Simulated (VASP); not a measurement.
Te3W, 4 atoms in the cell. It takes space group Pm-3m (No. 221, cubic). The conventional cell has a = 5.405 Å, b = 5.405 Å, c = 5.405 Å, α = 90.00°, β = 90.00°, γ = 90.00°. Within 3.6 Å of Te (site symmetry 4/mmm) lie 2 W at 2.70 Å. Within 3.6 Å of W (site symmetry m-3m) lie 6 Te at 2.70 Å. 

```yaml
Program: VASP 6.6.1
Task: vibrations by perturbation theory
Functional: PBE
Potentials_or_basis: VASP PAW PBE potentials, release 64 (Te, W_sv)
Cutoff: 520 eV
k_mesh: 8 × 8 × 8
Occupations: fermi-dirac, width 0.15 eV
Spin: no spin polarisation
Dipole_correction: no
Further_INCAR_settings: ALGO = Normal; EDIFF = 1e-08; IBRION = 8; NSW = 1
```

Potentials or basis: VASP PAW PBE potentials, release 64 (Te, W_sv).

Command:

```sh
$ cat potpaw_PBE.64/Te/POTCAR potpaw_PBE.64/W_sv/POTCAR > POTCAR
$ mpirun -np 1 vasp_std > vasp.out
```

Hardware: 1 thread of Intel Xeon 8259CL, on a shared host.

Task: Estimate the wall time of this run.

Result: It took 58 min on 1 thread of Intel Xeon 8259CL, with other jobs on the host, peak memory 0.92 GiB. Counts: scf iterations 95, k points 35.
